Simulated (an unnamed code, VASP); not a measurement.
# One calculation of AlAs, two programs

```xyz
2
Lattice="4.0382 0.0000 0.0000 -2.0191 3.4972 0.0000 0.0000 0.0000 18.4173" Properties=species:S:1:pos:R:3 pbc="T T T"
Al    0.0000    2.3314    4.9586
As    2.0191    1.1657    4.5000
```

Alike in both runs: task single point; functional PBE; dispersion D3(BJ); k mesh 9 × 9 × 1; occupations gaussian, width 0.05 eV; no spin polarisation.

|  | VASP | unnamed code |
| --- | --- | --- |
| version | VASP 6.6.1 | unnamed code |
| potentials or method | VASP PAW PBE potentials, release 64 (Al, As), cutoff 400 eV | scalar-relativistic, plane waves, PAW |
| valence electrons in the cell | 8 | 18 |

|  | VASP | unnamed code | unnamed code less VASP |
| --- | --- | --- | --- |
| gap on the k mesh at the Fermi level (eV) | 1.80 | 1.81 | +0.004 |
| least direct gap on the mesh (eV) | 2.15 | 2.16 | +0.012 |

VASP's potentials hold 8 valence electrons a cell and the unnamed code's 18, so a difference there can come from the potentials and not from the codes.

Time and hardware:

- unnamed code: 4.4 s of wall time on 1 thread of an Intel Xeon Platinum 8488C (Sapphire Rapids), started by `dft run input.yaml --threads 1 --pin off --max-ram 3072MiB --backend cpu --events-out ev --progress --plain --runs-dir out`.

Each time is that of a single run on a host shared with other jobs, which can slow it. A time includes anything else that the run computed. The unnamed code was a development build.
